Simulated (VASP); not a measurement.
# Pb (Fm-3m) in VASP: notebook

Pb is run at these levels: PBEsol; tasks: single point.

Everything below comes from runs of VASP 6.6.1. Logs are shortened: lines on timing, memory, paths and dates and some standing lists are left out, and cuts for length are marked.

## (1) The cell of the first run

It takes space group Fm-3m (No. 225, cubic). Conventional cell: a = 4.745 Å, b = 4.745 Å, c = 4.745 Å, α = 90.00°, β = 90.00°, γ = 90.00°. Within 4.4 Å of Pb (site symmetry m-3m) lie 12 Pb at 3.36 Å.

## (2) Single point, PBEsol

File INCAR:

```
SYSTEM = Pb
PREC = Accurate
ENCUT = 500
EDIFF = 1E-6
ISMEAR = 0
SIGMA = 0.1
LREAL = .FALSE.
LASPH = .TRUE.
NELM = 120
ALGO = Normal
ISIF = 2
LWAVE = .FALSE.
LCHARG = .FALSE.
GGA = PS
NBANDS = 13
GGA_COMPAT = .FALSE.
```

File KPOINTS:

```
Automatic mesh
0
G
  16 16 16
  0 0 0
```

File POSCAR:

```
Pb
1.0
    0.0000000000      2.3723479749      2.3723479749
    2.3723479749      0.0000000000      2.3723479749
    2.3723479749      2.3723479749      0.0000000000
Pb
1
Direct
    0.0000000000      0.0000000000      0.0000000000
```

Potentials or basis: VASP PAW PBE potentials, release 64 (Pb_d).

Command:

```
cat potpaw_PBE.64/Pb_d/POTCAR > POTCAR
mpirun -np 1 vasp_std > vasp.out
```

OUTCAR:

```text
SYSTEM = Pb
   PREC = Accurate
   ENCUT = 500
   EDIFF = 1E-6
   ISMEAR = 0
   LREAL = .FALSE.
   LASPH = .TRUE.
   NELM = 120
   ISIF = 2
   GGA = PS

 ion  position               nearest neighbor table
   1  0.000  0.000  0.000-

  LATTYP: Found a face centered cubic cell.
 ALAT       =     4.7446959498

  Lattice vectors:

 A1 = (   0.0000000000,   2.3723479749,   2.3723479749)
 A2 = (   2.3723479749,   0.0000000000,   2.3723479749)
 A3 = (   2.3723479749,   2.3723479749,   0.0000000000)

Analysis of symmetry for initial positions (statically):
=====================================================================
 Subroutine PRICEL returns:
 Original cell was already a primitive cell.

 Routine SETGRP: Setting up the symmetry group for a
 face centered cubic supercell.

 Subroutine GETGRP returns: Found 48 space group operations
 (whereof 48 operations were pure point group operations)
 out of a pool of 48 trial point group operations.

The static configuration has the point symmetry O_h .

Analysis of symmetry for dynamics (positions and initial velocities):
=====================================================================
 Subroutine PRICEL returns:
 Original cell was already a primitive cell.

 Routine SETGRP: Setting up the symmetry group for a
 face centered cubic supercell.

 Subroutine GETGRP returns: Found 48 space group operations
 (whereof 48 operations were pure point group operations)
 out of a pool of 48 trial point group operations.

The dynamic configuration has the point symmetry O_h .

 Subroutine INISYM returns: Found 48 space group operations
 (whereof 48 operations are pure point group operations),
 and found     1 'primitive' translations

----------------------------------------------------------------------------------------

                                     Primitive cell

  volume of cell :      26.7033

  direct lattice vectors                    reciprocal lattice vectors
     0.000000000  2.372347975  2.372347975    -0.210761661  0.210761661  0.210761661
     2.372347975  0.000000000  2.372347975     0.210761661 -0.210761661  0.210761661
     2.372347975  2.372347975  0.000000000     0.210761661  0.210761661 -0.210761661

  length of vectors
     3.355006681  3.355006681  3.355006681     0.365049905  0.365049905  0.365049905

  position of ions in fractional coordinates (direct lattice)
     0.000000000  0.000000000  0.000000000

  ion indices of the primitive-cell ions
   primitive index   ion index
                 1           1

----------------------------------------------------------------------------------------

 KPOINTS: Automatic mesh

Automatic generation of k-mesh.
 Grid dimensions read from file:
 generate k-points for:   16   16   16

 Generating k-lattice:

  Cartesian coordinates                     Fractional coordinates (reciprocal lattice)
    -0.013172604  0.013172604  0.013172604     0.062500000  0.000000000  0.000000000
     0.013172604 -0.013172604  0.013172604     0.000000000  0.062500000  0.000000000
     0.013172604  0.013172604 -0.013172604     0.000000000  0.000000000  0.062500000

  Length of vectors
     0.022815619  0.022815619  0.022815619

  Shift w.r.t. Gamma in fractional coordinates (k-lattice)
     0.000000000  0.000000000  0.000000000

 Subroutine IBZKPT returns following result:
 ===========================================

 Found    145 irreducible k-points:

 Following reciprocal coordinates:
            Coordinates               Weight
  0.000000  0.000000  0.000000      1.000000
  0.062500  0.000000  0.000000      8.000000
  0.125000  0.000000  0.000000      8.000000
  0.187500  0.000000  0.000000      8.000000
  0.250000  0.000000  0.000000      8.000000
  0.312500  0.000000  0.000000      8.000000
[... 16 lines left out ...]
 -0.125000  0.062500  0.000000     24.000000
 -0.062500  0.062500  0.000000     12.000000
 [... further k-points ...]
   k-points           NKPTS =    145   k-points in BZ     NKDIM =    145   number of bands    NBANDS=     13
   number of dos      NEDOS =    301   number of ions     NIONS =      1
   total plane-waves  NPLWV =  13824
   dimension x,y,z NGX =    24 NGY =   24 NGZ =   24
   dimension x,y,z NGXF=    48 NGYF=   48 NGZF=   48
   ions per type =               1
   NGX,Y,Z   is equivalent  to a cutoff of  11.89, 11.89, 11.89 a.u.
   NGXF,Y,Z  is equivalent  to a cutoff of  23.78, 23.78, 23.78 a.u.
 SYSTEM =  Pb
   PREC   = accura    normal or accurate (medium, high low for compatibility)
   ISTART =      0    job   : 0-new  1-cont  2-samecut
   ICHARG =      2    charge: 1-file 2-atom 10-const
   ISPIN  =      1    spin polarized calculation?
   LNONCOLLINEAR =      F non collinear calculations
   LSORBIT =      F    spin-orbit coupling
   LASPH  =      T    aspherical Exc in radial PAW
   ENCUT  =  500.0 eV  36.75 Ry    6.06 a.u.   6.12  6.12  6.12*2*pi/ulx,y,z
   NELM   =    120;   NELMIN=  2; NELMDL= -5     # of ELM steps
   EDIFF  = 0.1E-05   stopping-criterion for ELM
   LREAL  =      F    real-space projection
   EDIFFG = 0.1E-04   stopping-criterion for IOM
   NSW    =      0    number of steps for IOM
   IBRION =     -1    ionic relax: 0-MD 1-quasi-New 2-CG
   NFREE  =      0    steps in history (QN), initial steepest desc. (CG)
   ISIF   =      2    stress and relaxation
   ISYM   =      2    0-nonsym 1-usesym 2-fastsym
   POTIM  = 0.5000    time-step for ionic-motion
   TEBEG  =    0.0;   TEEND  =   0.0 temperature during run
   PSTRESS=    0.0 pullay stress
   NELECT =      14.0000    total number of electrons
   NUPDOWN=      -1.0000    fix difference up-down
   EMIN   =  10.00;   EMAX   =-10.00  energy-range for DOS
   EFERMI =   0.00;   METHOD = LEGACY
   ISMEAR =     0;   SIGMA  =   0.10  broadening in eV -4-tet -1-fermi 0-gaus
   EFERMI_NEDOS =   21; number of points for ismear=-14 and -15
   IALGO  =     38    algorithm
   IMIX   =      4    mixing-type and parameters
     AMIX     =   0.40;   BMIX     =  1.00
     AMIX_MAG =   1.60;   BMIX_MAG =  1.00
  volume/ion in A,a.u.               =      26.70       180.20
  Fermi-wavevector in a.u.,A,eV,Ry     =   1.320066  2.494564 23.709177  1.742575
  Thomas-Fermi vector in A             =   2.449919
   LORBIT       =      0    0 simple, 1 ext, 2 COOP (PROOUT), +10 PAW based schemes
   GGA     = PS    functional components
   LHFCALC =     F    Hartree Fock is set to
   AEXX    =    0.0000 exact exchange contribution
   IVDW    =     0    specifies the selected vdW correction
   LEPSILON=     F    determine dielectric tensor
   LRPA    =     F    only Hartree local field effects (RPA)
 non-spin polarized calculation
 Gauss-broadening in eV      SIGMA  =   0.10
  energy-cutoff  :      500.00
  volume of cell :       26.70
 maximum number of plane-waves:       700
   NGX = 13   NGY = 13   NGZ = 13

 number of electron      14.0000007 magnetization

 Free energy of the ion-electron system (eV)
  ---------------------------------------------------
  ext. energy  EPLUGINS =         0.00000000
  ---------------------------------------------------
  free energy    TOTEN  =        -3.93389677 eV

  energy without entropy =       -3.93170355  energy(sigma->0) =       -3.93280016

 E-fermi :   8.6816     XC(G=0): -10.9673

 val. band max:        8.6675411530   @ k =   0.3750   0.2500   0.0000
 cond. band min:       8.7256348473   @ k =  -0.2500   0.3125   0.1250
 fundamental gap:      0.0580936942
 Fermi energy:         8.6816459445

 k-point     1 :       0.0000    0.0000    0.0000
  band No.  band energies     occupation
      1      -8.4962      2.00000
      2      -8.4962      2.00000
      3      -8.4962      2.00000
      4      -8.2881      2.00000
      5      -8.2881      2.00000
      6      -4.0919      2.00000
      7      17.0594      0.00000
      8      17.0594      0.00000
      9      17.0594      0.00000
     10      18.4233      0.00000
     11      21.5665      0.00000
     12      22.0927      0.00000
     13      22.0927      0.00000

 k-point     2 :       0.0625    0.0000    0.0000
  band No.  band energies     occupation
      1      -8.4971      2.00000
      2      -8.4880      2.00000
      3      -8.4880      2.00000
      4      -8.2891      2.00000
      5      -8.2891      2.00000
      6      -4.0063      2.00000
      7      15.9815      0.00000
      8      16.9524      0.00000
      9      16.9524      0.00000
     10      18.3164      0.00000
     11      21.8619      0.00000
     12      22.2761      0.00000
     13      22.2761      0.00000

 k-point     3 :       0.1250    0.0000    0.0000
  band No.  band energies     occupation
      1      -8.5005      2.00000
      2      -8.4675      2.00000
      3      -8.4675      2.00000
      4      -8.2882      2.00000
      5      -8.2882      2.00000
      6      -3.7482      2.00000
      7      13.9073      0.00000
      8      16.6693      0.00000
      9      16.6693      0.00000
     10      18.2141      0.00000
     11      22.1098      0.00000
     12      22.7854      0.00000
     13      22.7854      0.00000
[... 305 lines left out ...]
 k-point    23 :      -0.1250    0.0625    0.0000
  band No.  band energies     occupation
      1      -8.5062      2.00000
      2      -8.4550      2.00000
      3      -8.4489      2.00000
      4      -8.3057      2.00000
      5      -8.2679      2.00000
      6      -3.5467      2.00000
      7      13.1600      0.00000
      8      15.1276      0.00000
      9      17.1642      0.00000
     10      18.5780      0.00000
     11      21.3345      0.00000
     12      22.2146      0.00000
     13      22.4425      0.00000

 k-point    24 :      -0.0625    0.0625    0.0000
  band No.  band energies     occupation
      1      -8.5018      2.00000
      2      -8.4778      2.00000
      3      -8.4693      2.00000
      4      -8.2988      2.00000
      5      -8.2810      2.00000
      6      -3.8633      2.00000
      7      15.0813      0.00000
      8      15.8523      0.00000
      9      17.2027      0.00000
     10      18.4108      0.00000
     11      21.7512      0.00000
     12      22.1596      0.00000
     13      22.8561      0.00000

 [... further k-points ...]

------------------------ aborting loop because EDIFF is reached ----------------------------------------

  FORCE on cell =-STRESS in cart. coord.  units (eV):
  Direction    XX          YY          ZZ          XY          YZ          ZX
  --------------------------------------------------------------------------------------
  -------------------------------------------------------------------------------------
  Total        1.2330367      1.2330367      1.2330367      0.0000000      0.0000000     -0.0000000
  in kB       73.9812072     73.9812072     73.9812072      0.0000000      0.0000000     -0.0000000
  external PRESSURE =      73.9812072 kB  Pullay stress =       0.0000000 kB

 VOLUME and BASIS-vectors are now :
 -----------------------------------------------------------------------------
  energy-cutoff  :      500.00
  volume of cell :       26.70
      direct lattice vectors                 reciprocal lattice vectors
     0.000000000  2.372347975  2.372347975    -0.210761661  0.210761661  0.210761661
     2.372347975  0.000000000  2.372347975     0.210761661 -0.210761661  0.210761661
     2.372347975  2.372347975  0.000000000     0.210761661  0.210761661 -0.210761661

 POSITION                                       TOTAL-FORCE (eV/Angst)
 -----------------------------------------------------------------------------------
      0.00000      0.00000      0.00000         0.000000     -0.000000      0.000000
 -----------------------------------------------------------------------------------
    total drift:                               -0.000000      0.000000     -0.000000

  FREE ENERGIE OF THE ION-ELECTRON SYSTEM (eV)
  ---------------------------------------------------
  free  energy   TOTEN  =        -3.9338967723 eV

  energy  without entropy=       -3.9317035484  energy(sigma->0) =       -3.93280016
```

It took 13 s on 1 thread of Intel Xeon 8481C, shared host; peak memory 0.17 GiB.

What came out:

```
Free energy            : -3.9339 eV
Pressure               : 7.4 GPa
Band gap on the k mesh : zero (bands 7 and 8 overlap by 10.42 eV)
```

Caveat: the cell stands under pressure; the PAW data sets were made with another functional, which shifts forces and pressure a little; spin-orbit coupling is left out, which moves the levels of the heavy elements.

## (3) Single point, PBEsol

This run uses another cell than the first one, of 22.90 Å³/atom.

File INCAR:

```
ALGO = Normal
EDIFF = 1E-6
ENCUT = 500
GGA = PS
GGA_COMPAT = False
ISIF = 2
ISMEAR = 0
LASPH = True
LCHARG = False
LREAL = False
LWAVE = False
NBANDS = 13
NELM = 120
PREC = Accurate
SIGMA = 0.1
```

File KPOINTS:

```
k-points
0
Gamma
  16 16 16
```

File POSCAR:

```
Pb
1.0
    0.0000000000      2.2538833032      2.2538833032
    2.2538833032      0.0000000000      2.2538833032
    2.2538833032      2.2538833032      0.0000000000
Pb
1
Direct
    0.0000000000      0.0000000000      0.0000000000
```

Potentials or basis: VASP PAW PBE potentials, release 64 (Pb_d).

Command:

```
cat potpaw_PBE.64/Pb_d/POTCAR > POTCAR
mpirun -np 1 vasp_std > vasp.out
```

Run time: 14 s. Hardware: 1 thread of Intel Xeon 8481C, shared host; peak memory 0.16 GiB.

The run converged. Its results:

- Free energy: -3.5745 eV
- Pressure: 24.9 GPa
- Band gap on the k mesh: zero (bands 7 and 8 overlap by 11.98 eV)

Levels at points of the mesh, in eV from the Fermi level:
| k point | band 4 | band 5 | band 6 | band 7 | band 8 | band 9 | band 10 | band 11 |
| --- | --- | --- | --- | --- | --- | --- | --- | --- |
| (0.00, 0.00, 0.00) | -17.23 | -17.23 | -14.24 | 9.54 | 9.54 | 9.54 | 9.56 | 14.66 |
| (0.50, 0.00, 0.00) | -16.94 | -16.94 | -8.60 | -6.01 | 7.05 | 7.05 | 9.04 | 12.23 |
| (0.50, 0.50, 0.00) | -16.87 | -16.87 | -6.44 | -4.76 | 2.12 | 2.12 | 6.25 | 7.57 |

Caveat: the cell stands under pressure; the PAW data sets were made with another functional, which shifts forces and pressure a little; spin-orbit coupling is left out, which moves the levels of the heavy elements.

## (4) Single point, PBEsol

This run uses another cell than the first one, of 28.42 Å³/atom.

File INCAR:

```
SYSTEM = Pb
PREC     = Accurate       ! precision mode
ENCUT    = 500            ! plane-wave cutoff, eV
EDIFF    = 1E-6           ! SCF threshold, eV
ISMEAR   = 0              ! smearing method
SIGMA    = 0.1            ! smearing width, eV
LREAL    = .FALSE.        ! projectors in reciprocal space
LASPH    = .TRUE.         ! aspherical terms in the spheres
NELM     = 120            ! most SCF steps
ALGO     = Normal         ! electronic algorithm
ISIF     = 2              ! what is computed and relaxed
LWAVE    = .FALSE.        ! write WAVECAR
LCHARG   = .FALSE.        ! write CHGCAR
GGA      = PS             ! functional
NBANDS   = 13             ! bands
GGA_COMPAT= .FALSE.
```

File KPOINTS:

```
regular mesh
0
G
  16 16 16
  0 0 0
```

File POSCAR:

```
Pb
1.0
    0.0000000000      2.4220750363      2.4220750363
    2.4220750363      0.0000000000      2.4220750363
    2.4220750363      2.4220750363      0.0000000000
Pb
1
Direct
    0.0000000000      0.0000000000      0.0000000000
```

Command:

```
cat potpaw_PBE.64/Pb_d/POTCAR > POTCAR
mpirun -np 1 vasp_std > vasp.out
```

It took 26 s on 1 thread of Intel Xeon 8481C, shared host; peak memory 0.19 GiB.

It converged, with:

```
Free energy            : -3.9887 eV
Pressure               : 2.9 GPa
Band gap on the k mesh : zero (bands 7 and 8 overlap by 9.78 eV)
```

Levels at points of the mesh, in eV from the Fermi level:
```csv
k point,band 3,band 4,band 5,band 6,band 7,band 8,band 9,band 10,band 11,band 12
"(0.00, 0.00, 0.00)",-17.09,-16.92,-16.92,-12.28,7.88,7.88,7.88,9.75,12.10,12.92
"(0.50, 0.00, 0.00)",-17.08,-16.76,-16.76,-8.25,-4.60,5.89,5.89,9.21,10.02,11.55
"(0.50, 0.50, 0.00)",-16.77,-16.72,-16.72,-6.68,-3.60,2.06,2.06,5.52,6.81,18.58
```

Caveat: the PAW data sets were made with another functional, which shifts forces and pressure a little; spin-orbit coupling is left out, which moves the levels of the heavy elements.

## (5) Summary

```csv
cell,gap on the mesh (eV),pressure (GPa)
"a = 3.355 Å, angles 60.0°, 1 atom",none,7.4
"a = 3.187 Å, angles 60.0°, 1 atom",none,24.9
"a = 3.425 Å, angles 60.0°, 1 atom",none,2.9
```

Alike in all rows: task single point; level PBEsol; potentials or basis VASP PAW PBE potentials, release 64 (Pb_d); no spin polarisation; k mesh 16 × 16 × 16; cutoff (eV) 500; smearing gaussian 0.1 eV.

Caveats: the PAW data sets were made with another functional, which shifts forces and pressure a little; spin-orbit coupling is left out, which moves the levels of the heavy elements; the cell stands under pressure (at least some runs).

Absolute energies hang on the potentials; compare differences alone.

The gap in the log of VASP goes by the Fermi energy; the results here count the filled bands.